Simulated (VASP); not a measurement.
Here is a VASP 6.6.1 calculation.

POSCAR

```
CuO
1.0
    2.8795009639      0.0000000000      0.0000000000
    0.0390727580      2.8792794796      0.0000000000
    0.0174953863      0.0172449008      5.1763391994
Cu O
2 2
Direct
    0.0000000000      0.5000000000      0.0000000000
    0.5000000000      0.0000000000      0.5000000000
    0.9984239700      0.0016717800      0.7498871000
    0.0015760300      0.9983282200      0.2501129000
```

Contents of INCAR.step1:

```
SYSTEM = CuO
PREC = Accurate
ENCUT = 520
EDIFF = 1E-5
ISMEAR = -1
SIGMA = 0.05
LREAL = .False.
LASPH = .True.
NELM = 80
ALGO = Normal
ISIF = 2
LWAVE = .True.
NBANDS = 25
GGA = PE
KPAR = 2
```

INCAR.step2

```
SYSTEM = CuO
PREC = Accurate
ENCUT = 520
EDIFF = 1E-6
ISMEAR = -1
SIGMA = 0.05
LREAL = .False.
LASPH = .True.
NELM = 80
ALGO = Normal
ISIF = 2
LWAVE = .False.
LCHARG = .True.
METAGGA = R2SCAN
LHFCALC = .True.
AEXX = 0.35
LMIXTAU = .True.
PRECFOCK = Normal
LVHAR = .True.
NBANDS = 25
ISTART = 1
KPAR = 2
```

The input KPOINTS:

```
regular mesh
0
Gamma
  5 5 3
  0 0 0
```

Potentials or basis: VASP PAW PBE potentials, release 64 (Cu, O).

Command:

```sh
$ cat potpaw_PBE.64/Cu/POTCAR potpaw_PBE.64/O/POTCAR > POTCAR
$ cp INCAR.step1 INCAR
$ mpirun -np 2 vasp_std > vasp.out
$ cp INCAR.step2 INCAR
$ mpirun -np 2 vasp_std > vasp.out
```

Task: Estimate the band gap on the k mesh.

Result: Zero (bands 17 and 18 overlap by 2.00 eV).

Task: Estimate the largest force.

Result: 0.038 eV/Å.

Stress tensor (GPa, compression positive):
```
-2.54  0.02  0.25
 0.02 -2.34  0.28
 0.25  0.28 -5.46
```

Caveat: the k points lie up to 0.44 Å⁻¹ apart, too coarse for converged energies and pressures of a metal; the PAW data sets were made with another functional, which shifts forces and pressure a little.

The VASP run behind this (4 atoms in its input) took 29 min (wall time) on 2 MPI ranks of Intel Xeon 6975P-C (Granite Rapids). The host was shared with other jobs.
